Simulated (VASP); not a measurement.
## C: single point with PBE+D3(BJ)

C, a slab with vacuum:

```
CELL_PARAMETERS angstrom
2.46560 0.00000 0.00000
-1.23280 2.13529 0.00000
0.00000 0.00000 20.00000
ATOMIC_POSITIONS crystal
C 0.66667 0.33334 0.50000
C 0.33333 0.66666 0.50000
```

```
Program                : VASP 6.6.1
Task                   : single point
Functional             : PBE
Dispersion             : D3(BJ)
Potentials or basis    : VASP PAW PBE potentials, release 64 (C)
Cutoff                 : 520 eV
k mesh                 : 15 × 15 × 1
Occupations            : gaussian, width 0.05 eV
Spin                   : no spin polarisation
Dipole correction      : yes
Further INCAR settings : ALGO = Normal; EDIFF = 1e-06; NBANDS = 11; NELMDL = -8
```

- Band gap on the k mesh: zero (filled and empty bands touch)
- Dispersion energy per atom: -0.089 eV

Levels at points of the mesh, in eV from the Fermi level:
```
           k point  band 1  band 2  band 3  band 4  band 5  band 6  band 7  band 8
(0.00, 0.00, 0.00)  -19.53   -7.62   -3.05   -3.05    3.26    4.06    4.40    5.33
```

It took 54 s on 1 thread of Intel(R) Xeon(R) Processor (Emerald Rapids), with other jobs on the host, peak memory 0.21 GiB.
